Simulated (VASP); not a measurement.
# CsPbCl3 in VASP: a series of runs, part 2 of 2

VASP 6.6.1.

### Step 3. Single point, r2SCAN

POSCAR reads:

```
CsPbCl3
1.0
    3.9879052709      2.3024181800      3.2830011849
   -3.9879052709      2.3024181800      3.2830011849
    0.0000000000     -4.6048363650      3.2830011814
Cs Pb Cl
1 1 3
Direct
    0.5000000000      0.5000000000      0.5000000000
    0.0000000000      0.0000000000      0.0000000000
    0.5000000000      0.0001664444      0.9998335556
    0.0001664444      0.9998335556      0.5000000000
    0.9998335556      0.5000000000      0.0001664444
```

INCAR.step1 reads:

```
  ALGO = Normal
  EDIFF = 1E-5
  ENCUT = 550
  GGA = PE
  GGA_COMPAT = F
  ISMEAR = 0
  LASPH = T
  LCHARG = F
  LREAL = F
  LWAVE = T
  NBANDS = 30
  NELM = 120
  PREC = Accurate
  SIGMA = 0.01
```

INCAR.step2 reads:

```
  ALGO = Normal
  EDIFF = 1E-6
  ENCUT = 550
  GGA_COMPAT = F
  ISIF = 2
  ISMEAR = 0
  ISTART = 1
  LASPH = T
  LCHARG = T
  LELF = T
  LMIXTAU = T
  LREAL = F
  LVHAR = T
  LWAVE = F
  METAGGA = R2SCAN
  NBANDS = 30
  NELM = 120
  PREC = Accurate
  SIGMA = 0.01
```

KPOINTS reads:

```
k-points
0
Gamma
  3 3 3
```

Potentials or basis: VASP PAW PBE potentials, release 64 (Cs_sv, Pb_d, Cl).

Run with:

```bash
> cat potpaw_PBE.64/Cs_sv/POTCAR potpaw_PBE.64/Pb_d/POTCAR potpaw_PBE.64/Cl/POTCAR > POTCAR
> cp INCAR.step1 INCAR
> mpirun -np 1 vasp_std > vasp.out
> cp INCAR.step2 INCAR
> mpirun -np 1 vasp_std > vasp.out
```

OUTCAR:

```text
EDIFF = 1E-6
   ENCUT = 550
   ISIF = 2
   ISMEAR = 0
   ISTART = 1
   LASPH = T
   LREAL = F
   METAGGA = R2SCAN
   NELM = 120
   PREC = Accurate

 ion  position               nearest neighbor table
   1  0.500  0.500  0.500-
   2  0.000  0.000  0.000-   5 2.83   3 2.83   5 2.83   3 2.83   4 2.83   4 2.83
   3  0.500  0.000  1.000-   2 2.83   2 2.83
   4  0.000  1.000  0.500-   2 2.83   2 2.83
   5  1.000  0.500  0.000-   2 2.83   2 2.83

  LATTYP: Found a trigonal (rhomboedric) cell.
 ALAT       =     5.6553173833
 COS(alpha) =     0.0054979184

  Lattice vectors:

 A1 = (   3.9879052709,   2.3024181800,   3.2830011849)
 A2 = (  -3.9879052709,   2.3024181800,   3.2830011849)
 A3 = (   0.0000000000,  -4.6048363650,   3.2830011814)

Analysis of symmetry for initial positions (statically):
=====================================================================
 Subroutine PRICEL returns:
 Original cell was already a primitive cell.

 Routine SETGRP: Setting up the symmetry group for a
 trigonal (rhombohedral) supercell.

 Subroutine GETGRP returns: Found  6 space group operations
 (whereof  6 operations were pure point group operations)
 out of a pool of 12 trial point group operations.

The static configuration has the point symmetry D_3 .

Analysis of symmetry for dynamics (positions and initial velocities):
=====================================================================
 Subroutine PRICEL returns:
 Original cell was already a primitive cell.

 Routine SETGRP: Setting up the symmetry group for a
 trigonal (rhombohedral) supercell.

 Subroutine GETGRP returns: Found  6 space group operations
 (whereof  6 operations were pure point group operations)
 out of a pool of 12 trial point group operations.

The dynamic configuration has the point symmetry D_3 .

[... 102 lines left out ...]
   IALGO  =     38    algorithm
   IMIX   =      4    mixing-type and parameters
     AMIX     =   0.40;   BMIX     =  1.00
     AMIX_MAG =   1.60;   BMIX_MAG =  1.00
  volume/ion in A,a.u.               =      36.17       244.11
  Fermi-wavevector in a.u.,A,eV,Ry     =   1.021979  1.931260 14.210482  1.044441
  Thomas-Fermi vector in A             =   2.155633
   LORBIT       =      0    0 simple, 1 ext, 2 COOP (PROOUT), +10 PAW based schemes
   METAGGA = R2SCAN    functional components
   LHFCALC =     F    Hartree Fock is set to
   AEXX    =    0.0000 exact exchange contribution
   IVDW    =     0    specifies the selected vdW correction
   LEPSILON=     F    determine dielectric tensor
   LRPA    =     F    only Hartree local field effects (RPA)
 non-spin polarized calculation
 Gauss-broadening in eV      SIGMA  =   0.01
  energy-cutoff  :      550.00
  volume of cell :      180.86
 maximum number of plane-waves:      5317
 NGX is ok and might be reduce to    48

 number of electron      43.9999997 magnetization

 Free energy of the ion-electron system (eV)
  ---------------------------------------------------
  ext. energy  EPLUGINS =         0.00000000
  ---------------------------------------------------
  free energy    TOTEN  =      -108.26555169 eV

  energy without entropy =     -108.26555169  energy(sigma->0) =     -108.26555169

 E-fermi :   0.1490     XC(G=0):  -8.1329

 val. band max:        0.0267340858   @ k =  -0.3333   0.3333   0.3333
 cond. band min:       4.6680267300   @ k =   0.3333   0.3333   0.3333
 fundamental gap:      4.6412926442
 Fermi energy:         0.1489908001

 k-point     1 :       0.0000    0.0000    0.0000
  band No.  band energies     occupation
      1     -20.6338      2.00000
      2     -16.0186      2.00000
      3     -16.0186      2.00000
      4     -15.7717      2.00000
      5     -15.7717      2.00000
      6     -15.7695      2.00000
[... 187 lines left out ...]
     29       7.9756      0.00000
     30       8.1902      0.00000

------------------------ aborting loop because EDIFF is reached ----------------------------------------

  FORCE on cell =-STRESS in cart. coord.  units (eV):
  Direction    XX          YY          ZZ          XY          YZ          ZX
  --------------------------------------------------------------------------------------
  -------------------------------------------------------------------------------------
  Total        0.0196867      0.0196867     -0.0852684      0.0000000      0.0000000      0.0000000
  in kB        0.1743938      0.1743938     -0.7553484      0.0000000      0.0000000      0.0000000
  external PRESSURE =      -0.1355202 kB  Pullay stress =       0.0000000 kB

 VOLUME and BASIS-vectors are now :
 -----------------------------------------------------------------------------
  energy-cutoff  :      550.00
  volume of cell :      180.86
      direct lattice vectors                 reciprocal lattice vectors
     3.987905271  2.302418180  3.283001185     0.125379107  0.072387661  0.101533114
    -3.987905271  2.302418180  3.283001185    -0.125379107  0.072387661  0.101533114
     0.000000000 -4.604836365  3.283001181     0.000000000 -0.144775322  0.101533114

 POSITION                                       TOTAL-FORCE (eV/Angst)
 -----------------------------------------------------------------------------------
      0.00000     -0.00000      4.92450         0.000000      0.000000      0.000000
      0.00000      0.00000      0.00000         0.000000      0.000000      0.000000
      1.99329     -3.45248      4.92450         0.000241     -0.000418     -0.000000
     -3.98658     -0.00000      4.92450        -0.000482      0.000000     -0.000000
      1.99329      3.45248      4.92450         0.000241      0.000418      0.000000
 -----------------------------------------------------------------------------------
    total drift:                                0.000000      0.000000     -0.000000

  FREE ENERGIE OF THE ION-ELECTRON SYSTEM (eV)
  ---------------------------------------------------
  free  energy   TOTEN  =      -108.2655516907 eV

  energy  without entropy=     -108.2655516907  energy(sigma->0) =     -108.26555169
```

Run time: 89 s. Hardware: 1 thread of Intel Xeon Platinum 8488C (Sapphire Rapids), shared host; peak memory 0.38 GiB.

Results:

```yaml
Free_energy: -108.2656 eV
Pressure: 0.0 GPa
Band_gap_on_the_k_mesh: 4.64 eV
```

Stress tensor (GPa, compression positive):
```
 0.02  0.00  0.00
 0.00  0.02  0.00
 0.00  0.00 -0.08
```

Caveat: the PAW data sets were made with another functional, which shifts forces and pressure a little; spin-orbit coupling is left out, which moves the levels of the heavy elements.

### Step 4. Relaxation of volume and atoms at fixed shape, r2SCAN

This run uses another cell than the first one, of 35.22 Å³/atom.

POSCAR reads:

```
CsPbCl3
1.0
    5.6050000000      0.0000000000      0.0000000000
    0.0000000000      5.6050000000      0.0000000000
    0.0000000000      0.0000000000      5.6050000000
Cs Pb Cl
1 1 3
Direct
    0.0000000000      0.0000000000      0.0000000000
    0.5000000000      0.5000000000      0.5000000000
    0.5000000000      0.5000000000      0.0000000000
    0.0000000000      0.5000000000      0.5000000000
    0.5000000000      0.0000000000      0.5000000000
```

INCAR.step1 reads:

```
ALGO = Normal ; EDIFF = 1E-5
EDIFFG = -0.005 ; ENCUT = 550
GGA = PE ; GGA_COMPAT = False
IBRION = 2 ; ISIF = 3
ISMEAR = 0 ; LASPH = True
LCHARG = False ; LREAL = False
LWAVE = True ; NELM = 120
NELMIN = 4 ; NSW = 100
PREC = Accurate ; SIGMA = 0.01
```

INCAR.step2 reads:

```
ALGO = Normal ; EDIFF = 1E-7
EDIFFG = -0.02 ; ENCUT = 550
GGA_COMPAT = False ; IBRION = 2
ISIF = 8 ; ISMEAR = 0
ISTART = 1 ; LASPH = True
LCHARG = False ; LMIXTAU = True
LREAL = False ; LWAVE = False
METAGGA = R2SCAN ; NELM = 120
NELMIN = 4 ; NSW = 80
PREC = Accurate ; SIGMA = 0.01
```

KPOINTS is that of step 3.

Run with:

```bash
> cat potpaw_PBE.64/Cs_sv/POTCAR potpaw_PBE.64/Pb_d/POTCAR potpaw_PBE.64/Cl/POTCAR > POTCAR
> cp INCAR.step1 INCAR
> mpirun -np 1 vasp_std > vasp.out
> cp INCAR.step2 INCAR
> mpirun -np 1 vasp_std > vasp.out
```

Wall time 3.5 min (1 thread of Intel Xeon Platinum 8488C (Sapphire Rapids), shared host); peak memory 0.37 GiB.

Results (log left out):

```yaml
Free_energy: -108.2644 eV
Relaxed_volume: 36.15 Å³/atom
Relaxed_cell: a = 5.654 Å, b = 5.654 Å, c = 5.654 Å, α = 90.00°, β = 90.00°, γ = 90.00°
Space_group_after_relaxing_to_0.1_Å: Pm-3m (No. 221)
Energy_gained_by_relaxing: 2.0 meV/atom
Ionic_steps: 3
Pressure_after_relaxing: 0.0 GPa
Band_gap_on_the_k_mesh: 4.66 eV
```

The path:
```tsv
step	energy change (eV)	largest force (eV/Å)	pressure (GPa)	volume (Å³)
1	0.0000	0.0000	0.69	176.09
2	-0.0096	0.0000	0.10	180.00
3	-0.0098	0.0000	0.00	180.73
```

Final structure:
```
Cs Pb Cl
1.0
     5.65385    0.00000    0.00000
     0.00000    5.65385    0.00000
     0.00000    0.00000    5.65385
Cs Pb Cl
1 1 3
Cartesian
  0.0000 0.0000 0.0000
  2.8269 2.8269 2.8269
  2.8269 2.8269 0.0000
  0.0000 2.8269 2.8269
  2.8269 0.0000 2.8269
```

Levels at points of the mesh, in eV from the valence-band top:
| k point | band 20 | band 21 | band 22 | band 23 | band 24 | band 25 |
| --- | --- | --- | --- | --- | --- | --- |
| (0.00, 0.00, 0.00) | -1.33 | -1.33 | -1.33 | 5.16 | 6.03 | 6.03 |

Caveat: the PAW data sets were made with another functional, which shifts forces and pressure a little; spin-orbit coupling is left out, which moves the levels of the heavy elements; an odd mesh through Γ misses points on the zone boundary, where band edges can lie. Zero-point motion and thermal expansion aren't in these numbers.

### Step 5. Overview

```csv
task,cell,gap on the mesh (eV),pressure (GPa)
single point,"a = 5.654 Å, 5 atoms, atomic positions A",4.66,0.0
single point,"a = 5.655 Å, angles 89.7°, 5 atoms, atomic positions B",4.64,0.0
relaxation of volume and atoms at fixed shape,"relaxed from a = 5.605 Å, 5 atoms, atomic positions A",4.66,0.0
```

Alike in all rows: level r2SCAN; potentials or basis VASP PAW PBE potentials, release 64 (Cs_sv, Pb_d, Cl); no spin polarisation; k mesh 3 × 3 × 3; cutoff (eV) 550; smearing gaussian 0.01 eV.

Caveats: the PAW data sets were made with another functional, which shifts forces and pressure a little; spin-orbit coupling is left out, which moves the levels of the heavy elements; an odd mesh through Γ misses points on the zone boundary, where band edges can lie (at least some runs).

Total energies depend on the potentials used, so only differences within one code and one set of settings carry meaning.
